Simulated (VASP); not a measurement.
Al27O (a cell with a defect): single point with PBE

Al27O (a cell with a defect):

```
Al O
1.0
     0.00000    6.06243   -6.06243
    -6.06243    0.00000   -6.06243
    -6.06243    6.06243    0.00000
Al O
27 1
Direct
  0.66691 0.66682 0.00558
  0.30101 0.70480 0.99676
  0.70490 0.30095 0.99674
  0.00122 0.66571 0.99509
  0.33615 0.33607 0.99197
  0.66580 0.00114 0.99509
  0.99828 0.33278 0.00563
  0.33286 0.99819 0.00563
  0.99825 0.99817 0.00146
  0.66614 0.66604 0.33358
  0.32824 0.66985 0.33739
  0.66993 0.32814 0.33741
  0.00122 0.66571 0.33732
  0.33615 0.33606 0.33514
  0.66580 0.00114 0.33731
  0.00543 0.33256 0.33067
  0.33267 0.00535 0.33066
  0.99938 0.99929 0.33766
  0.66690 0.66682 0.66002
  0.32824 0.66985 0.66385
  0.66993 0.32814 0.66385
  0.99583 0.66678 0.66836
  0.33190 0.33183 0.66780
  0.66685 0.99574 0.66837
  0.99828 0.33278 0.66264
  0.33286 0.99819 0.66265
  0.99938 0.99929 0.66300
  0.46902 0.46894 0.03069
```

| Quantity | Value |
| --- | --- |
| Program | VASP 6.6.1 |
| Task | single point |
| Functional | PBE |
| Potentials or basis | VASP PAW PBE potentials, release 64 (Al, O) |
| Cutoff | 520 eV |
| k mesh | 3 × 3 × 3 |
| Occupations | gaussian, width 0.1 eV |
| Spin | no spin polarisation |

| Property | Result |
| --- | --- |
| Pressure | 1.8 GPa |
| Largest force | 1.702 eV/Å |
| Band gap on the k mesh | zero (an odd number of electrons rules out a gap without spin polarisation) |

Forces in eV/Å, atoms in the order of the input:
```
Al   0.022 -0.022 -0.128
Al   0.037  0.037 -0.242
Al  -0.037 -0.037 -0.241
Al  -0.008  0.001 -0.027
Al  -0.051  0.051 -0.165
Al  -0.001  0.008 -0.027
Al   0.009  0.021 -0.043
Al  -0.021 -0.009 -0.043
Al   0.000  0.000  0.042
Al   0.000  0.000 -0.014
Al  -0.002 -0.002 -0.008
Al   0.002  0.002 -0.009
Al   0.001 -0.008 -0.027
Al   0.051 -0.051 -0.165
Al   0.008 -0.001 -0.027
Al   0.016  0.016 -0.066
Al  -0.016 -0.016 -0.066
Al  -0.004  0.004 -0.026
Al  -0.022  0.022 -0.128
Al  -0.002 -0.002 -0.008
Al   0.002  0.002 -0.009
Al   0.010  0.010 -0.080
Al   0.000  0.000 -0.001
Al  -0.010 -0.010 -0.080
Al   0.021  0.009 -0.043
Al  -0.009 -0.021 -0.043
Al   0.004 -0.004 -0.026
O    0.000  0.000  1.702
```

Stress tensor (GPa, compression positive):
```
2.11 0.46 0.00
0.46 2.11 0.00
0.00 0.00 1.32
```

Levels at points of the mesh, in eV from the Fermi level:
| k point | band 40 | band 41 | band 42 | band 43 | band 44 | band 45 | band 46 | band 47 |
| --- | --- | --- | --- | --- | --- | --- | --- | --- |
| (0.00, 0.00, 0.00) | -1.02 | -1.00 | -0.61 | -0.07 | 0.15 | 0.21 | 0.23 | 0.25 |

It took 5.3 min on 1 thread of Intel(R) Xeon(R) 6975P-C (Granite Rapids) (shared host), peak memory 0.62 GiB.
